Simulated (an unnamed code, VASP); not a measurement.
**Two plane-wave programs on SiO**

```
Si O
1.0
     2.96415    0.00000    0.00000
    -1.48207    2.56703    0.00000
     0.00000    0.00000    7.88532
Si O
2 2
Direct
  0.33333 0.66667 0.25000
  0.66667 0.33333 0.75000
  0.33333 0.66667 0.75000
  0.66667 0.33333 0.25000
```

Alike in both runs: task relaxation of cell and atoms; functional PBE; k mesh 6 × 6 × 2; occupations gaussian, width 0.1 eV; no spin polarisation.

|  | VASP | unnamed code |
| --- | --- | --- |
| version | VASP 6.6.1 | unnamed code |
| potentials or method | VASP PAW PBE potentials, release 64 (Si, O) | scalar-relativistic, plane waves, PAW |
| plane-wave cutoff (eV) | 600 | 420 |
| valence electrons in the cell | 20 | 20 |

```tsv
	VASP	unnamed code	unnamed code less VASP
gap on the k mesh at the Fermi level, each at its own relaxed structure (eV)	0.19	0.13	-0.054
relaxed volume (Å³/atom)	16.55	17.31	+0.764
relaxed length of the cell vector where the two differ most in proportion (Å)	6.481	6.793	+0.3126
```

Time and hardware:

- unnamed code: 5.3 s of wall time on 1 thread of an Intel Xeon 6975P-C (Granite Rapids), started by `dft run input.yaml --threads 1 --pin off --max-ram 2560MiB --backend cpu --events-out ev --progress --plain --runs-dir out`.

Each run was timed once on a host shared with other jobs, which can slow it. The unnamed code's time covers its whole relaxation, of 10 steps. The unnamed code was a development build. These times show the scale of the cost.
